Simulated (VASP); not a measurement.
Set up this calculation in VASP 6.6.1, as the native input.

```
Task                   : relaxation of cell and atoms
Functional             : LDA
Potentials or basis    : VASP PAW LDA potentials, release 64 (In_d, As)
Cutoff                 : 600 eV
k mesh                 : 12 × 12 × 12
Occupations            : fermi-dirac, width 0.15 eV
Spin                   : no spin polarisation
Target pressure        : 20 GPa
Dipole correction      : no
Further INCAR settings : ALGO = Normal; EDIFF = 1e-06; IBRION = 2; EDIFFG = -0.001; NSW = 80; ISIF = 3
```

The structure of InAs lies in POSCAR:

```
InAs
1.0
    0.0000000000      3.0133041413      3.0133041413
    3.0133041413      0.0000000000      3.0133041413
    3.0133041413      3.0133041413      0.0000000000
In As
1 1
Direct
    0.0000000000      0.0000000000      0.0000000000
    0.7500000000      0.7500000000      0.7500000000
```

These files were run (other wordings do the same):

INCAR

```
SYSTEM = InAs
ALGO     = Normal         ! electronic algorithm
EDIFF    = 1E-6           ! SCF threshold, eV
EDIFFG   = -0.001         ! ionic threshold
ENCUT    = 600            ! plane-wave cutoff, eV
GGA      = CA             ! functional
IBRION   = 2              ! ionic algorithm
ISIF     = 3              ! what is computed and relaxed
ISMEAR   = -1             ! smearing method
LASPH    = .TRUE.         ! aspherical terms in the spheres
LCHARG   = .FALSE.        ! write CHGCAR
LREAL    = .FALSE.        ! projectors in reciprocal space
LWAVE    = .FALSE.        ! write WAVECAR
NELM     = 100            ! most SCF steps
NSW      = 80             ! ionic steps
PREC     = Accurate       ! precision mode
PSTRESS  = 200.0        
SIGMA    = 0.15           ! smearing width, eV
```

KPOINTS

```
k-points
0
G
  12 12 12
  0 0 0
```

Potentials or basis: VASP PAW LDA potentials, release 64 (In_d, As).

Launch:

```bash
$ cat potpaw_LDA.64/In_d/POTCAR potpaw_LDA.64/As/POTCAR > POTCAR
$ mpirun -np 1 vasp_std > vasp.out
```

Results of the run:

The relaxed volume is 22.34 Å³/atom. The relaxed cell is a = 3.983 Å, b = 3.983 Å, c = 3.983 Å, α = 60.00°, β = 60.00°, γ = 60.00°, the space group after relaxing (to 0.1 Å) is F-43m (No. 216) and the energy change on relaxing (the run minimises the enthalpy) is +262.4 meV/atom. The ionic steps are 12 and the pressure after relaxing is 20.0 GPa. The band gap on the k mesh is 0.69 eV.

Caveat: the cell is relaxed towards a set pressure, so the run minimises the enthalpy, not the energy; the volume moved by over 15 % at a fixed basis, so the end points are rough; semilocal functionals underestimate gaps, and a narrow one can read as zero; spin-orbit coupling is left out, which moves the levels of the heavy elements.

It took 3.1 min on 1 thread of Intel(R) Xeon(R) Platinum 8488C (Sapphire Rapids), on a shared host, peak memory 0.23 GiB.
